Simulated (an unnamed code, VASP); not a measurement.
## One calculation of TiAl, two programs

```
Ti Al
1.0
     3.19105    0.19944    0.19944
     0.19944    3.19105    0.19944
     0.19944    0.19944    3.19105
Ti Al
1 1
Direct
  0.00000 0.00000 0.00000
  0.50000 0.50000 0.50000
```

Alike in both runs: task single point; functional PBEsol; k mesh 16 × 16 × 16; occupations gaussian, width 0.15 eV; no spin polarisation.

|  | VASP | unnamed code |
| --- | --- | --- |
| version | VASP 6.6.1 | unnamed code |
| potentials or method | VASP PAW PBE potentials, release 64 (Ti_sv, Al) | scalar-relativistic, plane waves, PAW |
| plane-wave cutoff (eV) | 520 | 420 |
| valence electrons in the cell | 15 | 15 |

```tsv
	VASP	unnamed code	unnamed code less VASP
gap on the k mesh at the Fermi level (eV)	none	none	-
pressure (GPa)	1.0	1.0	-0.02
traceless stress, the component that is largest in VASP (GPa)	-4.07	-4.02	+0.049
```

VASP's potentials were made for PBE, not for PBEsol. A gap of «none» marks a metal or a gap that the smearing closes. With one functional, cell and mesh, what is left measures potentials, basis and numerics.

Time and hardware:

- unnamed code: 5.5 s of wall time on 1 thread of an Intel Xeon Platinum 8488C (Sapphire Rapids), started by `dft run input.yaml --threads 1 --pin off --max-ram 2560MiB --backend cpu --events-out ev --progress --plain --runs-dir out`.

Each time is that of a single run on a host shared with other jobs, which can slow it. A run may also have computed things that aren't shown. The unnamed code was a development build.
